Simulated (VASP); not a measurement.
Here is a VASP 6.6.1 calculation.

INCAR

```
SYSTEM = MnO
PREC = Accurate
ENCUT = 600
EDIFF = 1E-6
ISMEAR = -1
SIGMA = 0.1
LREAL = .FALSE.
LASPH = .TRUE.
NELM = 120
ALGO = Normal
ISIF = 2
LWAVE = .FALSE.
LCHARG = .TRUE.
GGA = PE
LELF = .TRUE.
LVHAR = .TRUE.
NBANDS = 16
GGA_COMPAT = .FALSE.
```

The input KPOINTS:

```
regular mesh
0
G
  8 8 8
  0 0 0
```

POSCAR

```
MnO
1.0
    0.0000000000      2.2220000000      2.2220000000
    2.2220000000      0.0000000000      2.2220000000
    2.2220000000      2.2220000000      0.0000000000
Mn O
1 1
Direct
    0.0000000000      0.0000000000      0.0000000000
    0.5000000000      0.5000000000      0.5000000000
```

Potentials or basis: VASP PAW PBE potentials, release 64 (Mn_pv, O).

Command:

```console
$ cat potpaw_PBE.64/Mn_pv/POTCAR potpaw_PBE.64/O/POTCAR > POTCAR
$ mpirun -np 1 vasp_std > vasp.out
```

Task: Estimate the pressure.

Result: -32.5 GPa.

Caveat: an odd number of electrons without spin polarisation forces a metal; a magnetic or distorted state may lie lower; the run has no spin polarisation; semilocal functionals often make such compounds metallic where correlation or magnetic order opens a gap, which also shifts bond lengths. Spin polarisation is off, so any magnetic state and its effect on volume and gap are missing.

The PBE single point behind this (2 atoms in its input) took 41 s of wall time on one MPI rank of AMD EPYC 7R43 (Zen 3). The host was shared, so the time is rough.
